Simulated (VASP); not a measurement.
Set up this calculation in VASP 6.6.1, as the native input.

```
Task                   : single point
Functional             : PBE
Dispersion             : D3(BJ)
Potentials or basis    : VASP PAW PBE potentials, release 64 (Rh_pv, C, O)
Cutoff                 : 520 eV
k mesh                 : 6 × 6 × 1
Occupations            : gaussian, width 0.1 eV
Spin                   : no spin polarisation
Dipole correction      : yes
Further INCAR settings : ALGO = Normal; EDIFF = 1e-07; NBANDS = 108
```

The structure of Rh12CO lies in POSCAR:

```
Rh12CO
1.0
    4.6459122621      0.0000000000      0.0000000000
   -2.3229561310      4.0234780427      0.0000000000
    0.0000000000      0.0000000000     26.7203121307
Rh C O
12 1 1
Direct
    0.0000000000      0.3333333333      0.3181100564
    0.3333333333      0.0000000000      0.3181100564
    0.6666666667      0.6666666667      0.3181100564
    0.3333333333      0.3333333333      0.4000740707
    0.6666666667      0.0000000000      0.4000740707
    0.0000000000      0.6666666667      0.4000740707
    0.6643190523      0.3309857189      0.4809307636
    0.0023476144      0.0000000000      0.4809307636
    0.3333333333      0.6690142811      0.4809307636
    0.0000000000      0.3333333333      0.5612712363
    0.3333333333      0.0000000000      0.5687453684
    0.6666666667      0.6666666667      0.5612712363
    0.3333333333      0.0000000000      0.6371737642
    0.3333333333      0.0000000000      0.6804233914
```

The input as run:

INCAR

```
SYSTEM = Rh12CO
PREC = Accurate ; ENCUT = 520
EDIFF = 1E-7 ; ISMEAR = 0
SIGMA = 0.1 ; LREAL = .FALSE.
LASPH = .TRUE. ; NELM = 60
ALGO = Normal ; ISIF = 2
LWAVE = .FALSE. ; LCHARG = .TRUE.
LDIPOL = .TRUE. ; IDIPOL = 3
DIPOL = 0.5 0.5 0.472 ; GGA = PE
IVDW = 12 ; LELF = .TRUE.
LVHAR = .TRUE. ; LVACPOTAV = .TRUE.
NBANDS = 108
```

KPOINTS

```
Automatic mesh
0
G
  6 6 1
  0 0 0
```

Potentials or basis: VASP PAW PBE potentials, release 64 (Rh_pv, C, O).

The run is started by

```bash
$ cat potpaw_PBE.64/Rh_pv/POTCAR potpaw_PBE.64/C/POTCAR potpaw_PBE.64/O/POTCAR > POTCAR
$ mpirun -np 1 vasp_std > vasp.out
```

It gave:

The largest force is 0.804 eV/Å. The band gap on the k mesh is zero (bands 95 and 96 overlap by 0.32 eV) and the dispersion energy per atom is -0.437 eV.

It took 24 min on 1 thread of Intel(R) Xeon(R) Platinum 8488C (Sapphire Rapids) (shared host), peak memory 0.73 GiB.
